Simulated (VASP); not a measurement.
A run of VASP 6.6.1:

INCAR

```
ALGO     = Normal         # electronic algorithm
EDIFF    = 1E-6           # SCF threshold, eV
ENCUT    = 520            # plane-wave cutoff, eV
GGA      = PS             # functional
ISIF     = 2              # what is computed and relaxed
ISMEAR   = 0              # smearing method
LASPH    = True           # aspherical terms in the spheres
LCHARG   = False          # write CHGCAR
LREAL    = False          # projectors in reciprocal space
LWAVE    = False          # write WAVECAR
NBANDS   = 60             # bands
NELM     = 60             # most SCF steps
PREC     = Accurate       # precision mode
SIGMA    = 0.05           # smearing width, eV
```

File KPOINTS:

```
k-points
0
Gamma
  4 3 4
```

POSCAR

```
HOs12
1.0
    5.4800000000      0.0000000000      0.0000000000
   -4.1100000000      7.1187290000      0.0000000000
    0.0000000000      0.0000000000      4.3264600000
Os H
12 1
Direct
   -0.0134765076     -0.0171606476     -0.0017455379
    0.1647364712      0.2215065358      0.5032065476
   -0.0086721611      0.3402451477     -0.0012356522
    0.1643386698      0.5553617788      0.5009421097
    0.0050599348      0.6691521759      0.0017242734
    0.1651154294      0.8870723973      0.5009511240
    0.5005174486      0.0008483256      0.0012830351
    0.6665890047      0.2234286486      0.5005577308
    0.5217447674      0.3423949697     -0.0016503100
    0.6682546515      0.5565514574      0.5007079691
    0.4976105737      0.6667240739      0.0013600033
    0.6624680406      0.8863646867      0.5012527563
    0.1668175804      0.2190711291      0.0329255327
```

Potentials or basis: VASP PAW PBE potentials, release 64 (Os, H).

Launch:

```bash
$ cat potpaw_PBE.64/Os/POTCAR potpaw_PBE.64/H/POTCAR > POTCAR
$ mpirun -np 1 vasp_std > vasp.out
```

Hardware: 1 thread of AMD EPYC 9R45 96-Core Processor (Zen 5) (shared host).

Task: Estimate the wall time of this run.

Result: Run time: 3.8 min on 1 thread of AMD EPYC 9R45 96-Core Processor (Zen 5), on a shared host, peak memory 0.34 GiB. Counts: scf iterations 19, k points 26.
